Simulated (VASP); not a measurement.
A run of VASP 6.6.1 is set up as follows.

File INCAR:

```
SYSTEM = Be2B3
PREC = Accurate
ENCUT = 600
EDIFF = 1E-6
ISMEAR = 0
SIGMA = 0.1
LREAL = .FALSE.
LASPH = .TRUE.
NELM = 120
ALGO = Normal
ISIF = 2
LWAVE = .FALSE.
LCHARG = .TRUE.
GGA = PE
LELF = .TRUE.
LVHAR = .TRUE.
NBANDS = 14
GGA_COMPAT = .FALSE.
```

KPOINTS

```
Automatic mesh
0
G
  6 6 6
  0 0 0
```

Contents of POSCAR:

```
Be2B3
1.0
    2.0935476235     -3.2418017178      0.0000000000
    2.0935476235      3.2418017178      0.0000000000
    0.0000000000      0.0000000000      2.8198239119
Be B
2 3
Direct
    0.7280125947      0.2719874053      0.3253064761
    0.2719874053      0.7280125947      0.3253064761
    0.5000000000      0.5000000000      0.8254922135
    0.7895519436      0.7895519436      0.3252520236
    0.2104480564      0.2104480564      0.3252520236
```

Potentials or basis: VASP PAW PBE potentials, release 64 (Be, B).

The run is started by

```bash
$ cat potpaw_PBE.64/Be/POTCAR potpaw_PBE.64/B/POTCAR > POTCAR
$ mpirun -np 1 vasp_std > vasp.out
```

**Question.** What does it give for the pressure?

**Answer.** 0.3 GPa.

**Question.** Predict the band gap on the k mesh.

**Answer.** Zero (an odd number of electrons rules out a gap without spin polarisation).

**Question.** What does it give for the largest force?

**Answer.** 0.013 eV/Å.

Forces on the atoms (eV/Å):
```
Be   0.000 -0.013  0.001
Be   0.000  0.013  0.001
B    0.000  0.000 -0.008
B   -0.008  0.000  0.003
B    0.008  0.000  0.003
```

Caveat: the k points lie up to 0.37 Å⁻¹ apart, too coarse for converged energies and pressures of a metal; an odd number of electrons without spin polarisation forces a metal; a magnetic or distorted state may lie lower.

Timing: the PBE single point behind this (5 atoms in its input) took 21 s (wall time) on one MPI rank of Intel Xeon 8481C. The host was shared, so the time is rough.
